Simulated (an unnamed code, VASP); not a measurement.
This is a calculation of Sn for VASP 6.6.1.

File INCAR:

```
SYSTEM = Sn
PREC = Accurate
ENCUT = 600
EDIFF = 1E-6
ISMEAR = -1
SIGMA = 0.05
LREAL = .False.
LASPH = .True.
NELM = 100
ALGO = Fast
ISIF = 3
LWAVE = .False.
LCHARG = .False.
GGA = PE
IVDW = 13
IBRION = 2
NSW = 60
EDIFFG = -0.01
```

File KPOINTS:

```
regular mesh
0
Gamma
  11 11 11
  0 0 0
```

The input POSCAR:

```
Sn
1.0
   -1.7265390000      1.7755470000      2.3383420000
    1.7265390000     -1.7755470000      2.3383420000
    1.7265390000      1.7755470000     -2.3383420000
Sn
1
Direct
    0.0000000000      0.0000000000      0.0000000000
```

Potentials or basis: VASP PAW PBE potentials, release 64 (Sn_d).

Command:

```sh
$ cat potpaw_PBE.64/Sn_d/POTCAR > POTCAR
$ mpirun -np 1 vasp_std > vasp.out
```

**Question.** Translate it to the unnamed code. Potentials there: unnamed-code PAW.

**Answer.** As run (the cutoff follows the program's own potentials):

The input input.yaml:

```yaml
crystal:
  lattice:
    - [-1.726539, 1.775547, 2.338342]
    - [1.726539, -1.775547, 2.338342]
    - [1.726539, 1.775547, -2.338342]
  atoms:
    - { symbol: Sn, position: [0.0, 0.0, 0.0] }
hamiltonian:
  xc: pbe
  pseudopotentials: { kind: paw }
  dispersion: d4
kpoints:
  mp_grid: { grid: [11, 11, 11] }
scf:
  occupations: { method: fermi_dirac, width: 0.05 }
output:
  forces: true
  stress: true
  eigenvalues: true
relax:
  f_tol: 0.01
  max_steps: 40
  cell: { stress_tol: 0.05 }
```

Potentials or basis: unnamed-code PAW.

The run is started by

```bash
$ dft run input.yaml --threads 2 --pin off --max-ram 5632MiB --backend cpu --events-out ev --progress --plain --runs-dir out
```

Both were run:

|  | VASP | unnamed code | unnamed code less VASP |
| --- | --- | --- | --- |
| gap on the k mesh at the Fermi level, each at its own relaxed structure (eV) | none | none | - |
| relaxed volume (Å³/atom) | 26.79 | 26.81 | +0.017 |
| relaxed length of the cell vector where the two differ most in proportion (Å) | 3.339 | 3.338 | -0.0003 |

A gap of «none» marks a metal or a gap that the smearing closes.

Noted on the unnamed code's run: the plane-wave basis is chosen anew once the cell has moved, so the energies of steps on either side of that aren't comparable.

Cost of the runs:

- unnamed code: 12 s of wall time on 2 threads of an Arm Neoverse V2, started by `dft run input.yaml --threads 2 --pin off --max-ram 5632MiB --backend cpu --events-out ev --progress --plain --runs-dir out`.

Each time is that of a single run on a host shared with other jobs, which can slow it. The unnamed code's time covers its whole relaxation, of 6 steps. The unnamed code was a development build.
